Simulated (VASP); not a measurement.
Write the native input for VASP 6.6.1 that does the following.

| Quantity | Value |
| --- | --- |
| Task | single point |
| Functional | LDA |
| Potentials or basis | VASP PAW LDA potentials, release 64 (Ta_pv, Si) |
| Cutoff | 500 eV |
| k mesh | 9 × 9 × 6 |
| Occupations | gaussian, width 0.1 eV |
| Spin | no spin polarisation |
| Dipole correction | no |
| Further INCAR settings | ALGO = Normal; EDIFF = 1e-06; NBANDS = 38 |

The structure of TaSi2 lies in POSCAR:

```
TaSi2
1.0
    4.7837907739      0.0000000029      0.0000000000
   -2.3918953895      4.1428843352      0.0000000000
    0.0000000000      0.0000000000      6.5528055600
Ta Si
3 6
Direct
    0.0000000000      0.5000000000      0.3333333333
    0.5000000000      0.5000000000      0.6666666667
    0.5000000000      0.0000000000      0.0000000000
    0.8407654724      0.6815309449      0.0000000000
    0.1592345276      0.8407654724      0.6666666667
    0.6815309449      0.8407654724      0.3333333333
    0.1592345276      0.3184690551      0.0000000000
    0.8407654724      0.1592345276      0.6666666667
    0.3184690551      0.1592345276      0.3333333333
```

One way to write it, as run:

INCAR

```
SYSTEM = TaSi2
ALGO = Normal
EDIFF = 1E-6
ENCUT = 500
GGA_COMPAT = .False.
ISIF = 2
ISMEAR = 0
LASPH = .True.
LCHARG = .False.
LREAL = .False.
LWAVE = .False.
NBANDS = 38
NELM = 120
PREC = Accurate
SIGMA = 0.1
```

KPOINTS

```
k-points
0
Gamma
  9 9 6
  0 0 0
```

Potentials or basis: VASP PAW LDA potentials, release 64 (Ta_pv, Si).

Run with:

```sh
$ cat potpaw_LDA.64/Ta_pv/POTCAR potpaw_LDA.64/Si/POTCAR > POTCAR
$ mpirun -np 1 vasp_std > vasp.out
```

Results of the run:

```json
{
 "Pressure": "-4.5 GPa",
 "Largest force": "0.007 eV/Å",
 "Band gap on the k mesh": "zero (an odd number of electrons rules out a gap without spin polarisation)"
}
```

Caveat: the cell stands under tension; spin-orbit coupling is left out, which moves the levels of the heavy elements; an odd number of electrons without spin polarisation forces a metal; a magnetic or distorted state may lie lower.

It took 3.5 min on 1 thread of Intel Xeon 8481C, on a shared host, peak memory 0.3 GiB.
